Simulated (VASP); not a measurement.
Here is a VASP 6.6.1 calculation.

Contents of INCAR:

```
SYSTEM = Ag
PREC = Accurate
ENCUT = 500
EDIFF = 1E-6
ISMEAR = 0
SIGMA = 0.3
LREAL = .False.
LASPH = .True.
NELM = 120
ALGO = Normal
ISIF = 2
LWAVE = .False.
LCHARG = .False.
GGA = PE
NBANDS = 12
GGA_COMPAT = .False.
```

The input KPOINTS:

```
Automatic mesh
0
Gamma
  18 18 18
  0 0 0
```

POSCAR

```
Ag
1.0
    0.0000000000      2.0742366134      2.0742366134
    2.0742366134      0.0000000000      2.0742366134
    2.0742366134      2.0742366134      0.0000000000
Ag
1
Direct
    0.0000000000      0.0000000000      0.0000000000
```

Potentials or basis: VASP PAW PBE potentials, release 64 (Ag).

Run with:

```sh
$ cat potpaw_PBE.64/Ag/POTCAR > POTCAR
$ mpirun -np 1 vasp_std > vasp.out
```

Task: Estimate the pressure.

Result: -0.1 GPa.

Task: Predict the band gap on the k mesh.

Result: Zero (an odd number of electrons rules out a gap without spin polarisation).

Caveat: so wide a smearing shifts energies and pressures.

The PBE single point behind this took 14 s of wall time on one MPI rank of Intel Xeon 8481C. The host was shared with other jobs, which can slow a run.
